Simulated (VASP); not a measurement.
A run of VASP 6.6.1:

File INCAR:

```
SYSTEM = Li8Nb8O25
PREC     = Accurate       ! precision mode
ENCUT    = 520            ! plane-wave cutoff, eV
EDIFF    = 1E-6           ! SCF threshold, eV
ISMEAR   = 0              ! smearing method
SIGMA    = 0.01           ! smearing width, eV
LREAL    = Auto         
LASPH    = .True.         ! aspherical terms in the spheres
NELM     = 150            ! most SCF steps
ALGO     = Normal         ! electronic algorithm
ISIF     = 2              ! what is computed and relaxed
LWAVE    = .False.        ! write WAVECAR
LCHARG   = .False.        ! write CHGCAR
ISPIN    = 2              ! spin polarisation
MAGMOM   = 0 0 0 0 0 0 0 0 0 0 0 0 0 -0.01 0 0 0 0.05 0 0 0 0 0 0 0 0 0 0 0.01 0 0 0.41 0.01 0 0 0 0 0 0.02 0 0.48 ! initial moments
LORBIT   = 11             ! projections on sites
NUPDOWN  = 1.0            ! fixed moment
LMAXMIX  = 4              ! l up to which the mixer works
GGA      = PE             ! functional
NELECT   = 279.0        
NBANDS   = 169            ! bands
```

File KPOINTS:

```
Automatic mesh
0
Gamma
  1 1 1
  0.25 0.25 0.25
```

The input POSCAR:

```
Li8Nb8O25
1.0
    2.5949501400      1.4981951600      4.6722232500
   -5.1899002700      2.9963903200      9.3444465000
    0.0000000000     -5.9927806400      9.3444465000
Li Nb O
8 8 25
Direct
    0.7789174255      0.3349614035      0.3558969747
    0.2260650242      0.1049922034      0.1059318065
    0.7136596009      0.3594329708      0.8566029368
    0.2048526479      0.1174620283      0.6065324906
    0.6958707849      0.8647983752      0.3565613512
    0.2047736268      0.6124785700      0.1057999091
    0.7070780868      0.8643243946      0.8717922471
    0.3119592777      0.6349529372      0.6214523853
    1.0313826851      0.5030827376      0.4923775303
    0.4993175806      0.2502694257      0.2498648255
    0.9891412079      0.5100647762      0.9948872459
    0.4930576862      0.2559706592      0.7523157208
    0.9854843614      1.0078064184      0.5029219878
    0.4839726844      0.7374085772      0.2645445572
    0.9979057511      0.9985687850      1.0007842566
    0.4880515659      0.7542448032      0.7494254462
    0.2722676679      0.3182103512      0.4416474124
    0.6499107789      0.4435980940      0.1169514424
    0.8890858579      0.1465356370      0.3177758291
    0.3891591564      0.0726074664      0.3906615939
    0.7847003543      0.1854751696      0.0736016209
    0.1512112110      0.3845716003      0.1880626264
    0.2873481212      0.3244409212      0.9385070894
    0.6714595237      0.4329783251      0.6383645358
    0.8991926273      0.1317035894      0.8207323690
    0.3948193305      0.0701712748      0.8918897368
    0.7799140386      0.1945859967      0.5704102643
    0.1391726262      0.3753096350      0.6998375239
    0.2898411491      0.8430334190      0.4312542306
    0.6504485961      0.9363811723      0.1357783985
    0.8761424275      0.6346220787      0.3254013844
    0.2335096891      0.6245642936      0.4779386706
    0.7878801153      0.6931818333      0.0663663421
    0.1436663164      0.8823261408      0.1981921001
    0.2897725085      0.8184858651      0.9451044089
    0.6366411414      0.9449172272      0.6310792517
    0.9001170688      0.6420921848      0.8094499895
    0.3867198225      0.5715171669      0.8904038724
    0.6848404798      0.6963668193      0.5795070391
    0.1175181399      0.8924923518      0.7016626191
    0.4806776029      0.5351831689      0.3134019069
```

Potentials or basis: VASP PAW PBE potentials, release 64 (Li_sv, Nb_sv, O).

Run with:

```bash
$ cat potpaw_PBE.64/Li_sv/POTCAR potpaw_PBE.64/Nb_sv/POTCAR potpaw_PBE.64/O/POTCAR > POTCAR
$ mpirun -np 1 vasp_std > vasp.out
```

Hardware: 1 thread of Intel(R) Xeon(R) Platinum 8488C (Sapphire Rapids) (shared host).

Problem. How long does it take, and how much memory?

Solution. It took 6.2 min on 1 thread of Intel(R) Xeon(R) Platinum 8488C (Sapphire Rapids), on a shared host, peak memory 0.89 GiB. Counts: scf iterations 17, k points 1.
